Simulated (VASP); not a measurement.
# Sc2GaN3: relaxation of cell and atoms with PBE

Crystal: Sc2GaN3.

```
CELL_PARAMETERS angstrom
3.66312 0.00000 0.00000
-1.83156 3.17236 0.00000
0.00000 0.00000 7.23109
ATOMIC_POSITIONS crystal
Sc 0.33333 0.66667 0.75201
Sc 0.33333 0.66667 0.24799
Ga 0.66667 0.33333 0.50000
N 0.66667 0.33333 0.00000
N 0.00000 0.00000 0.50000
N 0.00000 0.00000 0.00000
```

The cell was generated, and may not be a known phase.

```
Program                : VASP 6.6.1
Task                   : relaxation of cell and atoms
Functional             : PBE
Potentials or basis    : VASP PAW PBE potentials, release 64 (Sc_sv, Ga_d, N)
Cutoff                 : 600 eV
k mesh                 : 4 × 4 × 2
Occupations            : gaussian, width 0.15 eV
Spin                   : no spin polarisation
Dipole correction      : no
Further INCAR settings : ALGO = Normal; EDIFF = 1e-07; IBRION = 2; EDIFFG = -0.08; NSW = 36; ISIF = 3
```

```
Relaxed volume                        : 12.42 Å³/atom
Relaxed cell                          : a = 3.499 Å, b = 3.499 Å, c = 7.031 Å, α = 90.00°, β = 90.00°, γ = 120.00°
Space group after relaxing (to 0.1 Å) : P-6m2 (No. 187)
Energy gained by relaxing             : 397.2 meV/atom
Ionic steps                           : 10
Pressure after relaxing               : -0.2 GPa
Largest force after relaxing          : 0.026 eV/Å
Band gap on the k mesh                : zero (bands 25 and 26 overlap by 0.67 eV)
```

Forces on the atoms (eV/Å):
```
Sc   0.000  0.000  0.026
Sc   0.000  0.000 -0.026
Ga   0.000  0.000  0.000
N    0.000  0.000  0.000
N    0.000  0.000  0.000
N    0.000  0.000  0.000
```

Stress tensor (GPa, compression positive):
```
-0.24  0.00  0.00
 0.00 -0.24  0.00
 0.00  0.00 -0.08
```

The path:
| step | energy change (eV) | largest force (eV/Å) | pressure (GPa) | volume (Å³) |
| --- | --- | --- | --- | --- |
| 1 | 0.0000 | 3.2537 | -13.65 | 84.03 |
| 2 | -1.5980 | 2.9195 | 3.27 | 70.33 |
| 3 | -1.6677 | 2.2768 | 11.81 | 66.81 |
| 4 | -2.1997 | 0.4359 | 9.14 | 68.69 |
| 5 | -2.2026 | 0.1641 | 9.21 | 68.55 |
| 6 | -2.3086 | 0.5024 | -4.03 | 75.50 |
| 7 | -2.3373 | 0.2965 | -0.24 | 73.19 |
| 8 | -2.3591 | 0.2919 | 0.00 | 73.41 |
| 9 | -2.3746 | 0.2812 | 0.56 | 73.79 |
| 10 | -2.3833 | 0.0258 | -0.19 | 74.54 |

Final structure:
```cif
data_structure
_symmetry_space_group_name_H-M 'P 1'
_symmetry_Int_Tables_number 1
_cell_length_a 3.4988
_cell_length_b 3.4988
_cell_length_c 7.0315
_cell_angle_alpha 90.000
_cell_angle_beta 90.000
_cell_angle_gamma 120.000
_cell_volume 74.54
loop_
_atom_site_label
_atom_site_type_symbol
_atom_site_fract_x
_atom_site_fract_y
_atom_site_fract_z
_atom_site_occupancy
Sc1 Sc 0.33333 0.66667 0.81689 1
Sc2 Sc 0.33333 0.66667 0.18311 1
Ga1 Ga 0.66667 0.33333 0.50000 1
N1 N 0.66667 0.33333 0.00000 1
N2 N 0.00000 0.00000 0.50000 1
N3 N 0.00000 0.00000 0.00000 1
```

Levels at points of the mesh, in eV from the Fermi level:
```
           k point  band 23  band 24  band 25  band 26  band 27  band 28
(0.00, 0.00, 0.00)    -2.51    -1.33    -1.33    -0.14     0.09     1.81
(0.50, 0.00, 0.00)    -2.81    -0.52     0.53     1.15     1.40     1.90
(0.00, 0.00, 0.50)    -2.08    -1.32    -1.32     0.15     0.16     1.85
(0.50, 0.00, 0.50)    -3.26    -0.58    -0.05     1.26     1.41     1.60
```

Run time: 6.1 min on 1 thread of Intel Xeon 8481C (shared host), peak memory 0.25 GiB.

Caveat: the k points lie up to 0.52 Å⁻¹ apart in the final cell, too coarse for converged energies and pressures of a metal.
